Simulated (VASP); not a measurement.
## Yb3TlC: single point with PBE

Yb3TlC:

```
CELL_PARAMETERS angstrom
4.96539 0.00000 0.00000
0.00000 4.96539 0.00000
0.00000 0.00000 4.96539
ATOMIC_POSITIONS crystal
Tl 0.00000 0.00000 0.00000
C 0.50000 0.50000 0.50000
Yb 0.50000 0.50000 0.00000
Yb 0.00000 0.50000 0.50000
Yb 0.50000 0.00000 0.50000
```

- Program: VASP 6.6.1
- Task: single point
- Functional: PBE
- Potentials or basis: VASP PAW PBE potentials, release 64 (Tl_d, C, Yb)
- Cutoff: 520 eV
- k mesh: 4 × 4 × 4
- Occupations: fermi-dirac, width 0.1 eV
- Spin: no spin polarisation
- Dipole correction: no
- Further INCAR settings: ALGO = Normal; EDIFF = 1e-06; NBANDS = 52

```yaml
Pressure: -0.5 GPa
```

Levels at points of the mesh, in eV from the Fermi level:
| k point | band 42 | band 43 | band 44 | band 45 | band 46 | band 47 | band 48 | band 49 |
| --- | --- | --- | --- | --- | --- | --- | --- | --- |
| (0.00, 0.00, 0.00) | 0.09 | 0.09 | 0.21 | 0.21 | 1.12 | 1.12 | 1.12 | 2.22 |
| (0.50, 0.00, 0.00) | -0.29 | -0.03 | -0.03 | 0.11 | 0.11 | 1.53 | 1.70 | 2.90 |
| (0.50, 0.50, 0.00) | -0.45 | -0.41 | -0.25 | -0.25 | 0.02 | 2.08 | 2.72 | 2.72 |
| (0.50, 0.50, 0.50) | -0.45 | -0.42 | -0.22 | -0.22 | -0.22 | 2.15 | 2.15 | 2.15 |

It took 4.4 min on 1 thread of Intel(R) Xeon(R) Platinum 8259CL CPU @ 2.50GHz (Skylake/Cascade Lake), with other jobs on the host, peak memory 0.28 GiB.

Caveat: spin-orbit coupling is left out, which moves the levels of the heavy elements; without U or exact exchange the f levels are misplaced, which can close gaps and shift moments and volumes. Spin polarisation is off, so any magnetic state and its effect on volume and gap are missing.
